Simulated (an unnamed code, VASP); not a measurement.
# One calculation of WS2, two programs

```xyz
3
Lattice="1.5859 0.9156 6.2375 -1.5859 0.9156 6.2375 0.0000 -1.8312 6.2375" Properties=species:S:1:pos:R:3 pbc="T T T"
W     0.0000    0.0000   -0.0002
S     0.0000    0.0000    7.7993
S     0.0000    0.0000    4.6759
```

Alike in both runs: task single point; functional PBE; k mesh 10 × 10 × 10; occupations fermi-dirac, width 0.02 eV; no spin polarisation.

```csv
,VASP,unnamed code
version,VASP 6.6.1,unnamed code
potentials or method,"VASP PAW PBE potentials, release 64 (W_sv, S)","plane waves, PAW"
plane-wave cutoff (eV),520,420
valence electrons in the cell,26,26
```

|  | VASP | unnamed code | unnamed code less VASP |
| --- | --- | --- | --- |
| gap on the k mesh at the Fermi level (eV) | 1.14 | 1.13 | -0.016 |
| pressure (GPa) | 3.2 | 3.3 | +0.04 |
| traceless stress, the component that is largest in VASP (GPa) | 0.90 | 0.90 | +0.002 |
| rms of the force components (eV/Å) | 0.093 | 0.091 | -0.0014 |

Atom by atom the forces differ by 0.001 eV/Å (rms over components).

Neither program's run includes spin-orbit coupling.

How long it took:

- unnamed code: 3.1 s of wall time on 4 threads of an Intel Xeon 6975P-C (Granite Rapids), started by `dft run input.yaml --threads 4 --pin off --max-ram 7372MiB --backend cpu --events-out ev --progress --plain --runs-dir out`.

Each run was timed once on a shared host, so it is rough. A run may also have computed things that aren't shown. The unnamed code was a development build. These times show the scale of the cost.
